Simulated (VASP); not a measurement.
Set up this calculation in VASP 6.6.1, as the native input.

```
Task                               : single point
Functional                         : PBE-based screened hybrid with 30 % exact exchange
Potentials or basis                : VASP PAW PBE potentials, release 64 (Ga_d, B)
Cutoff                             : 520 eV
k mesh                             : 5 × 5 × 4
Occupations                        : fermi-dirac, width 0.05 eV
Spin                               : no spin polarisation
Dipole correction                  : no
Grid for exact exchange (PRECFOCK) : Normal
Share of exact exchange            : 0.3
Further INCAR settings             : ALGO = Normal; EDIFF = 1e-06; NBANDS = 15
Screening parameter                : 0.2 1/Å
```

Crystal: GaB.

```
Ga B
1.0
     2.71824    0.00000    0.00000
     0.00000    2.71824    0.00000
     0.00000    0.00000    3.23621
Ga B
1 1
Direct
  0.50000 0.50000 0.50000
  0.00000 0.00000 0.00000
```

One way to write it, as run:

POSCAR

```
GaB
1.0
    2.7182400000      0.0000000000      0.0000000000
    0.0000000000      2.7182400000      0.0000000000
    0.0000000000      0.0000000000      3.2362100000
Ga B
1 1
Direct
    0.5000000000      0.5000000000      0.5000000000
    0.0000000000      0.0000000000      0.0000000000
```

INCAR.step1

```
SYSTEM = GaB
ALGO = Normal ; EDIFF = 1E-5
ENCUT = 520 ; GGA = PE
ISIF = 2 ; ISMEAR = -1
LASPH = .TRUE. ; LCHARG = .FALSE.
LREAL = .FALSE. ; LWAVE = .TRUE.
NBANDS = 15 ; NELM = 80
PREC = Accurate ; SIGMA = 0.05
```

INCAR.step2

```
SYSTEM = GaB
AEXX = 0.3 ; ALGO = Normal
EDIFF = 1E-6 ; ENCUT = 520
GGA = PE ; HFSCREEN = 0.2
ISIF = 2 ; ISMEAR = -1
ISTART = 1 ; LASPH = .TRUE.
LCHARG = .FALSE. ; LHFCALC = .TRUE.
LREAL = .FALSE. ; LWAVE = .FALSE.
NBANDS = 15 ; NELM = 80
PREC = Accurate ; PRECFOCK = Normal
SIGMA = 0.05
```

KPOINTS

```
k-points
0
G
  5 5 4
  0 0 0
```

Potentials or basis: VASP PAW PBE potentials, release 64 (Ga_d, B).

Run with:

```bash
$ cat potpaw_PBE.64/Ga_d/POTCAR potpaw_PBE.64/B/POTCAR > POTCAR
$ cp INCAR.step1 INCAR
$ mpirun -np 1 vasp_std > vasp.out
$ cp INCAR.step2 INCAR
$ mpirun -np 1 vasp_std > vasp.out
```

Results of the run:

```
Pressure               : -4.3 GPa
Band gap on the k mesh : zero (bands 8 and 9 overlap by 8.08 eV)
```

Caveat: the k points lie up to 0.49 Å⁻¹ apart, too coarse for converged energies and pressures of a metal; the PAW data sets were made with another functional, which shifts forces and pressure a little.

It took 8.7 min on 1 thread of Intel(R) Xeon(R) Platinum 8259CL CPU @ 2.50GHz (Skylake/Cascade Lake), on a shared host, peak memory 0.24 GiB.
